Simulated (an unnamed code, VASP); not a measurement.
## Two plane-wave programs on IrC2N2

```xyz
10
Lattice="5.8276 0.0000 0.0000 0.0000 5.8276 0.0000 0.0000 0.0000 5.8276" Properties=species:S:1:pos:R:3 pbc="T T T"
Ir    0.0000    0.0000    0.0000
Ir    2.9138    2.9138    2.9138
C     1.1083    1.1083    1.1083
C     1.1083    4.7192    4.7192
C     4.7192    1.1083    4.7192
C     4.7192    4.7192    1.1083
N     1.8005    1.8005    1.8005
N     1.8005    4.0270    4.0270
N     4.0270    1.8005    4.0270
N     4.0270    4.0270    1.8005
```

Alike in both runs: functional PBE; k mesh 4 × 4 × 4; occupations gaussian, width 0.1 eV; collinear spin.

The unnamed code relaxed the structure, and its values are those at the end. VASP's run is a single point on that final structure, the one shown.

```csv
,VASP,unnamed code
version,VASP 6.6.1,unnamed code
potentials or method,"VASP PAW PBE potentials, release 64 (Ir, C, N)","scalar-relativistic, plane waves, PAW"
plane-wave cutoff (eV),520,420
valence electrons in the cell,54,70
```

|  | VASP | unnamed code | unnamed code less VASP |
| --- | --- | --- | --- |
| gap on the k mesh at the Fermi level (eV) | none | none | - |
| pressure (GPa) | 0.3 | -0.2 | -0.52 |
| rms of the force components (eV/Å) | 0.124 | 0.006 | -0.1175 |
| net moment per atom (μB) | 0.00 | 0.03 | +0.027 |
| size of the moment on the site where the two differ most (μB) | 0.00 | 0.38 | +0.382 |

Site moments also hang on the region over which each program counts them. A gap of «none» marks a metal or a gap that the smearing closes. VASP's potentials hold 54 valence electrons a cell and the unnamed code's 70, so a difference there can come from the potentials and not from the codes. The unnamed code's warnings: seeded moment not kept.

Spin-orbit coupling is off throughout. Noted on VASP's run: the standard files for N, O and F lose accuracy on very short bonds.

How long it took:

- unnamed code: 72 s of wall time on 1 thread of an Intel Xeon Platinum 8581C (Emerald Rapids), started by `dft run input.yaml --threads 1 --pin off --max-ram 2560MiB --backend cpu --events-out ev --progress --plain --runs-dir out`.

Each time is that of a single run on a host shared with other jobs, which can slow it. The unnamed code's time covers its whole relaxation, of 5 steps. The unnamed code was a development build.
